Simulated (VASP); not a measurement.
# CaSe (Pm-3m) in VASP: further runs

CaSe is run at these levels: PBE-based screened hybrid with 15 % exact exchange, PBE-based screened hybrid with 50 % exact exchange; tasks: single point.

All numbers are computed with VASP 6.6.1; they aren't measurements. Logs are shortened: lines on timing, memory, paths and dates and some standing lists are left out, and cuts for length are marked.

## Step 1: The cell of the first run

The structure is cubic, space group Pm-3m (No. 221). The conventional cell has a = 3.635 Å, b = 3.635 Å, c = 3.635 Å, α = 90.00°, β = 90.00°, γ = 90.00°. Within 4.1 Å of Ca (site symmetry m-3m) lie 8 Se at 3.15 Å and 6 Ca at 3.63 Å. Se (site symmetry m-3m) has 8 Ca at 3.15 Å and 6 Se at 3.63 Å within 4.1 Å.

## Step 2: Single point, PBE-based screened hybrid with 15 % exact exchange

POSCAR reads:

```
CaSe
1.0
    3.6347849122      0.0000000000      0.0000000000
    0.0000000000      3.6347849122      0.0000000000
    0.0000000000      0.0000000000      3.6347849122
Ca Se
1 1
Direct
    0.0000000000      0.0000000000      0.0000000000
    0.5000000000      0.5000000000      0.5000000000
```

INCAR.step1 reads:

```
PREC = Accurate
ENCUT = 520
EDIFF = 1E-5
ISMEAR = 0
SIGMA = 0.01
LREAL = False
LASPH = True
NELM = 80
ALGO = Normal
ISIF = 2
LWAVE = True
LCHARG = False
NBANDS = 15
GGA = PE
```

INCAR.step2 reads:

```
PREC = Accurate
ENCUT = 520
EDIFF = 1E-7
ISMEAR = 0
SIGMA = 0.01
LREAL = False
LASPH = True
NELM = 80
ALGO = Normal
ISIF = 2
LWAVE = False
LCHARG = False
GGA = PE
LHFCALC = True
AEXX = 0.15
HFSCREEN = 0.5
PRECFOCK = Normal
NBANDS = 15
ISTART = 1
```

KPOINTS reads:

```
regular mesh
0
Gamma
  4 4 4
```

Potentials or basis: VASP PAW PBE potentials, release 64 (Ca_sv, Se).

Started as:

```console
> cat potpaw_PBE.64/Ca_sv/POTCAR potpaw_PBE.64/Se/POTCAR > POTCAR
> cp INCAR.step1 INCAR
> mpirun -np 1 vasp_std > vasp.out
> cp INCAR.step2 INCAR
> mpirun -np 1 vasp_std > vasp.out
```

OUTCAR:

```text
PREC = Accurate
   ENCUT = 520
   EDIFF = 1E-7
   ISMEAR = 0
   LREAL = False
   LASPH = True
   NELM = 80
   ISIF = 2
   GGA = PE
   LHFCALC = True
   AEXX = 0.15
   HFSCREEN = 0.5
   PRECFOCK = Normal
   ISTART = 1

 ion  position               nearest neighbor table
   1  0.000  0.000  0.000-
   2  0.500  0.500  0.500-

  LATTYP: Found a simple cubic cell.
 ALAT       =     3.6347849122

  Lattice vectors:

 A1 = (   3.6347849122,   0.0000000000,   0.0000000000)
 A2 = (   0.0000000000,   3.6347849122,   0.0000000000)
 A3 = (   0.0000000000,   0.0000000000,   3.6347849122)

Analysis of symmetry for initial positions (statically):
=====================================================================
 Subroutine PRICEL returns:
 Original cell was already a primitive cell.

 Routine SETGRP: Setting up the symmetry group for a
 simple cubic supercell.

 Subroutine GETGRP returns: Found 48 space group operations
 (whereof 48 operations were pure point group operations)
 out of a pool of 48 trial point group operations.

The static configuration has the point symmetry O_h .

Analysis of symmetry for dynamics (positions and initial velocities):
=====================================================================
 Subroutine PRICEL returns:
 Original cell was already a primitive cell.

 Routine SETGRP: Setting up the symmetry group for a
 simple cubic supercell.

 Subroutine GETGRP returns: Found 48 space group operations
 (whereof 48 operations were pure point group operations)
 out of a pool of 48 trial point group operations.

The dynamic configuration has the point symmetry O_h .

 Subroutine INISYM returns: Found 48 space group operations
 (whereof 48 operations are pure point group operations),
 and found     1 'primitive' translations

----------------------------------------------------------------------------------------

                                     Primitive cell

  volume of cell :      48.0215

  direct lattice vectors                    reciprocal lattice vectors
     3.634784912  0.000000000  0.000000000     0.275119443  0.000000000  0.000000000
     0.000000000  3.634784912  0.000000000     0.000000000  0.275119443  0.000000000
     0.000000000  0.000000000  3.634784912     0.000000000  0.000000000  0.275119443

  length of vectors
     3.634784912  3.634784912  3.634784912     0.275119443  0.275119443  0.275119443

  position of ions in fractional coordinates (direct lattice)
     0.000000000  0.000000000  0.000000000
     0.500000000  0.500000000  0.500000000

  ion indices of the primitive-cell ions
   primitive index   ion index
                 1           1
                 2           2

----------------------------------------------------------------------------------------

 KPOINTS: regular mesh

Automatic generation of k-mesh.
 Grid dimensions read from file:
 generate k-points for:    4    4    4

 Generating k-lattice:

  Cartesian coordinates                     Fractional coordinates (reciprocal lattice)
     0.068779861  0.000000000  0.000000000     0.250000000  0.000000000  0.000000000
     0.000000000  0.068779861  0.000000000     0.000000000  0.250000000  0.000000000
     0.000000000  0.000000000  0.068779861     0.000000000  0.000000000  0.250000000

  Length of vectors
     0.068779861  0.068779861  0.068779861

  Shift w.r.t. Gamma in fractional coordinates (k-lattice)
     0.000000000  0.000000000  0.000000000

 Subroutine IBZKPT returns following result:
 ===========================================

 Found     10 irreducible k-points:

 Following reciprocal coordinates:
            Coordinates               Weight
  0.000000  0.000000  0.000000      1.000000
  0.250000  0.000000  0.000000      6.000000
  0.500000  0.000000  0.000000      3.000000
  0.250000  0.250000  0.000000     12.000000
  0.500000  0.250000  0.000000     12.000000
  0.500000  0.500000  0.000000      3.000000
  0.250000  0.250000  0.250000      8.000000
  0.500000  0.250000  0.250000     12.000000
  0.500000  0.500000  0.250000      6.000000
  0.500000  0.500000  0.500000      1.000000
   k-points           NKPTS =     10   k-points in BZ     NKDIM =     64   number of bands    NBANDS=     15
   number of dos      NEDOS =    301   number of ions     NIONS =      2
   total plane-waves  NPLWV =  21952
   dimension x,y,z NGX =    28 NGY =   28 NGZ =   28
   dimension x,y,z NGXF=    56 NGYF=   56 NGZF=   56
   ions per type =               1   1
   NGX,Y,Z   is equivalent  to a cutoff of  12.81, 12.81, 12.81 a.u.
   NGXF,Y,Z  is equivalent  to a cutoff of  25.61, 25.61, 25.61 a.u.
 SYSTEM =  unknown system
   PREC   = accura    normal or accurate (medium, high low for compatibility)
   ISTART =      1    job   : 0-new  1-cont  2-samecut
   ICHARG =      0    charge: 1-file 2-atom 10-const
   ISPIN  =      1    spin polarized calculation?
   LNONCOLLINEAR =      F non collinear calculations
   LSORBIT =      F    spin-orbit coupling
   LASPH  =      T    aspherical Exc in radial PAW
   ENCUT  =  520.0 eV  38.22 Ry    6.18 a.u.   6.76  6.76  6.76*2*pi/ulx,y,z
   NELM   =     80;   NELMIN=  2; NELMDL=  0     # of ELM steps
   EDIFF  = 0.1E-06   stopping-criterion for ELM
   LREAL  =      F    real-space projection
   EDIFFG = 0.1E-05   stopping-criterion for IOM
   NSW    =      0    number of steps for IOM
   IBRION =     -1    ionic relax: 0-MD 1-quasi-New 2-CG
   NFREE  =      0    steps in history (QN), initial steepest desc. (CG)
   ISIF   =      2    stress and relaxation
   ISYM   =      3    0-nonsym 1-usesym 2-fastsym
   POTIM  = 0.5000    time-step for ionic-motion
   TEBEG  =    0.0;   TEEND  =   0.0 temperature during run
   PSTRESS=    0.0 pullay stress
   NELECT =      16.0000    total number of electrons
   NUPDOWN=      -1.0000    fix difference up-down
   EMIN   =  10.00;   EMAX   =-10.00  energy-range for DOS
   EFERMI =   0.00;   METHOD = LEGACY
   ISMEAR =     0;   SIGMA  =   0.01  broadening in eV -4-tet -1-fermi 0-gaus
   EFERMI_NEDOS =   21; number of points for ismear=-14 and -15
   IALGO  =     38    algorithm
   IMIX   =      1    mixing-type and parameters
     AMIX     =   0.40;   BMIX     =  1.00
     AMIX_MAG =   1.60;   BMIX_MAG =  1.00
  volume/ion in A,a.u.               =      24.01       162.03
  Fermi-wavevector in a.u.,A,eV,Ry     =   1.134931  2.144709 17.525233  1.288068
  Thomas-Fermi vector in A             =   2.271635
   LORBIT       =      0    0 simple, 1 ext, 2 COOP (PROOUT), +10 PAW based schemes
   GGA     = PE    functional components
   LHFCALC =     T    Hartree Fock is set to
   PRECFOCK=normal    Normal, Fast or Accurate (Low or Medium for compatibility)
   ENCUT4O =  -1.0   cutoff for four orbital integrals eV
   NKREDX  =     1    reduce k-point grid by
   NKREDY  =     1    reduce k-point grid by
   NKREDZ  =     1    reduce k-point grid by
   AEXX    =    0.1500 exact exchange contribution
   HFSCREEN=    0.5000 screening length (either q_TF or 0.3 A-1)
   HFSCREENC=   0.5000 screening length for correlation (either q_TF or 0.3 A-1)
   ENCUTFOCK=  -1.0 apply spherical cutoff to Coloumb kernel
   IVDW    =     0    specifies the selected vdW correction
   LEPSILON=     F    determine dielectric tensor
   LRPA    =     F    only Hartree local field effects (RPA)
 non-spin polarized calculation
 Gauss-broadening in eV      SIGMA  =   0.01
  energy-cutoff  :      520.00
  volume of cell :       48.02
 maximum number of plane-waves:      1328
 NGX is ok and might be reduce to    28

 number of electron      16.0000007 magnetization

 Free energy of the ion-electron system (eV)
  ---------------------------------------------------
  ext. energy  EPLUGINS =         0.00000000
  ---------------------------------------------------
  free energy    TOTEN  =        -9.08393323 eV

  energy without entropy =       -9.08393323  energy(sigma->0) =       -9.08393323

 E-fermi :   4.2560     XC(G=0):  -8.8487

 val. band max:        4.1574434714   @ k =   0.5000   0.5000   0.0000
 cond. band min:       5.1144462384   @ k =   0.5000   0.5000   0.0000
 fundamental gap:      0.9570027670
 Fermi energy:         4.2559528944

 k-point     1 :       0.0000    0.0000    0.0000
  band No.  band energies     occupation
      1     -38.8919      2.00000
      2     -18.9949      2.00000
      3     -18.9949      2.00000
      4     -18.9949      2.00000
      5      -9.3938      2.00000
      6       3.2570      2.00000
      7       3.2570      2.00000
      8       3.2570      2.00000
      9       5.5049      0.00000
     10       5.5049      0.00000
     11       6.4715      0.00000
     12       8.9989      0.00000
     13       8.9989      0.00000
     14       8.9989      0.00000
     15      13.7328      0.00000

 k-point     2 :       0.2500    0.0000    0.0000
  band No.  band energies     occupation
      1     -38.8854      2.00000
      2     -19.0884      2.00000
      3     -18.9860      2.00000
      4     -18.9860      2.00000
      5      -9.0358      2.00000
      6       0.6481      2.00000
      7       3.1831      2.00000
      8       3.1831      2.00000
      9       5.9291      0.00000
     10       6.9040      0.00000
     11       8.7488      0.00000
     12       9.1346      0.00000
     13       9.3102      0.00000
     14       9.3102      0.00000
     15      12.2234      0.00000
[... 113 lines left out ...]
      3     -19.1236      2.00000
      4     -19.0365      2.00000
      5      -8.0151      2.00000
      6       0.4189      2.00000
      7       0.4189      2.00000
      8       1.8117      2.00000
      9       6.2263      0.00000
     10       7.8302      0.00000
     11       7.8302      0.00000
     12       9.5534      0.00000
     13      10.1154      0.00000
     14      10.7988      0.00000
     15      11.8392      0.00000

 k-point    10 :       0.5000    0.5000    0.5000
  band No.  band energies     occupation
      1     -38.8551      2.00000
      2     -19.1097      2.00000
      3     -19.1097      2.00000
      4     -19.1097      2.00000
      5      -7.6941      2.00000
      6       0.3562      2.00000
      7       0.3562      2.00000
      8       0.3562      2.00000
      9       8.1789      0.00000
     10       8.1789      0.00000
     11       8.1789      0.00000
     12      10.1540      0.00000
     13      10.1540      0.00000
     14      10.4614      0.00000
     15      10.4614      0.00000

------------------------ aborting loop because EDIFF is reached ----------------------------------------

  FORCE on cell =-STRESS in cart. coord.  units (eV):
  Direction    XX          YY          ZZ          XY          YZ          ZX
  --------------------------------------------------------------------------------------
  -------------------------------------------------------------------------------------
  Total        0.2735816      0.2735816      0.2735816     -0.0000000     -0.0000000      0.0000000
  in kB        9.1277002      9.1277002      9.1277002     -0.0000000     -0.0000000      0.0000000
  external PRESSURE =       9.1277002 kB  Pullay stress =       0.0000000 kB

 VOLUME and BASIS-vectors are now :
 -----------------------------------------------------------------------------
  energy-cutoff  :      520.00
  volume of cell :       48.02
      direct lattice vectors                 reciprocal lattice vectors
     3.634784912  0.000000000  0.000000000     0.275119443  0.000000000  0.000000000
     0.000000000  3.634784912  0.000000000     0.000000000  0.275119443  0.000000000
     0.000000000  0.000000000  3.634784912     0.000000000  0.000000000  0.275119443

 POSITION                                       TOTAL-FORCE (eV/Angst)
 -----------------------------------------------------------------------------------
      0.00000      0.00000      0.00000         0.000000      0.000000      0.000000
      1.81739      1.81739      1.81739         0.000000      0.000000      0.000000
 -----------------------------------------------------------------------------------
    total drift:                                0.000000      0.000002      0.000003

  FREE ENERGIE OF THE ION-ELECTRON SYSTEM (eV)
  ---------------------------------------------------
  free  energy   TOTEN  =        -9.0839332319 eV

  energy  without entropy=       -9.0839332319  energy(sigma->0) =       -9.08393323
```

Wall time 14 min (1 thread of Oxide Virtual Turin-like, shared host); peak memory 0.24 GiB.

What came out:

```
Free energy            : -9.0839 eV
Pressure               : 0.9 GPa
Band gap on the k mesh : 0.96 eV
```

Caveat: the k points lie up to 0.43 Å⁻¹ apart; the structure was generated, so it needn't be the stable form of CaSe; the PAW data sets were made with another functional, which shifts forces and pressure a little.

## Step 3: Single point, PBE-based screened hybrid with 50 % exact exchange

POSCAR is that of step 2.

INCAR.step1 reads:

```
PREC = Accurate ; ENCUT = 520
EDIFF = 1E-5 ; ISMEAR = 0
SIGMA = 0.01 ; LREAL = F
LASPH = T ; NELM = 80
ALGO = Normal ; ISIF = 2
LWAVE = T ; LCHARG = F
GGA = PE ; NBANDS = 15
```

INCAR.step2 reads:

```
PREC = Accurate ; ENCUT = 520
EDIFF = 1E-6 ; ISMEAR = 0
SIGMA = 0.01 ; LREAL = F
LASPH = T ; NELM = 80
ALGO = Normal ; ISIF = 2
LWAVE = F ; LCHARG = F
GGA = PE ; LHFCALC = T
AEXX = 0.5 ; HFSCREEN = 0.3
PRECFOCK = Normal ; ISTART = 1
NBANDS = 15
```

KPOINTS is that of step 2.

Potentials or basis: VASP PAW PBE potentials, release 64 (Ca_sv, Se).

Started as:

```console
> cat potpaw_PBE.64/Ca_sv/POTCAR potpaw_PBE.64/Se/POTCAR > POTCAR
> cp INCAR.step1 INCAR
> mpirun -np 1 vasp_std > vasp.out
> cp INCAR.step2 INCAR
> mpirun -np 1 vasp_std > vasp.out
```

Wall time 20 min (1 thread of Oxide Virtual Turin-like, shared host); peak memory 0.24 GiB.

The run converged. Its results:

```
Free energy            : -10.7388 eV
Pressure               : -0.1 GPa
Band gap on the k mesh : 2.03 eV
```

Levels at points of the mesh, in eV from the valence-band top:
```tsv
k point	band 4	band 5	band 6	band 7	band 8	band 9	band 10	band 11	band 12	band 13
(0.00, 0.00, 0.00)	-25.53	-15.26	-1.04	-1.04	-1.04	2.64	2.64	3.48	6.85	6.85
(0.50, 0.00, 0.00)	-25.51	-14.34	-5.63	-1.09	-1.09	3.98	6.08	7.25	7.35	7.81
(0.50, 0.50, 0.00)	-25.49	-13.96	-4.16	-4.16	0.00	2.03	4.88	5.20	5.20	8.23
(0.50, 0.50, 0.50)	-25.64	-13.25	-4.19	-4.19	-4.19	5.04	5.04	5.04	8.32	8.32
```

Caveat: the k points lie up to 0.43 Å⁻¹ apart; the structure was generated, so it needn't be the stable form of CaSe; the PAW data sets were made with another functional, which shifts forces and pressure a little.
